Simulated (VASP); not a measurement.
Set up this calculation in VASP 6.6.1, as the native input.

* Task: single point
* Functional: PBE
* Potentials or basis: VASP PAW PBE potentials, release 64 (Y_sv, Al, N)
* Cutoff: 600 eV
* k mesh: 4 × 4 × 4
* Occupations: gaussian, width 0.15 eV
* Spin: no spin polarisation
* Dipole correction: no
* Further INCAR settings: ALGO = Normal; EDIFF = 1e-06; NBANDS = 25

The structure of YAl2N3 lies in POSCAR:

```
YAl2N3
1.0
   -1.8584645152      1.8584645152      4.9269098793
    1.8584645152     -1.8584645152      4.9269098793
    1.8584645152      1.8584645152     -4.9269098793
Y Al N
1 2 3
Direct
    0.0000000000      0.0000000000      0.0000000000
    0.6914333491      0.6914333491      0.0000000000
    0.3085666509      0.3085666509      0.0000000000
    0.5000000000      0.5000000000      0.0000000000
    0.7500000000      0.2500000000      0.5000000000
    0.2500000000      0.7500000000      0.5000000000
```

The cell was generated, and may not be a known phase.

One way to write it, as run:

INCAR

```
SYSTEM = YAl2N3
PREC = Accurate
ENCUT = 600
EDIFF = 1E-6
ISMEAR = 0
SIGMA = 0.15
LREAL = .FALSE.
LASPH = .TRUE.
NELM = 120
ALGO = Normal
ISIF = 2
LWAVE = .FALSE.
LCHARG = .TRUE.
GGA = PE
LELF = .TRUE.
LVHAR = .TRUE.
NBANDS = 25
GGA_COMPAT = .FALSE.
```

KPOINTS

```
Automatic mesh
0
G
  4 4 4
  0 0 0
```

Potentials or basis: VASP PAW PBE potentials, release 64 (Y_sv, Al, N).

Launch:

```console
$ cat potpaw_PBE.64/Y_sv/POTCAR potpaw_PBE.64/Al/POTCAR potpaw_PBE.64/N/POTCAR > POTCAR
$ mpirun -np 1 vasp_std > vasp.out
```

It gave:

- Pressure: -0.6 GPa
- Largest force: 0.010 eV/Å
- Band gap on the k mesh: 0.25 eV (least direct gap 0.99 eV)

Caveat: the k points lie up to 0.45 Å⁻¹ apart; semilocal functionals underestimate gaps, and a narrow one can read as zero.

It took 90 s on 1 thread of Intel Xeon 8481C (shared host), peak memory 0.35 GiB.
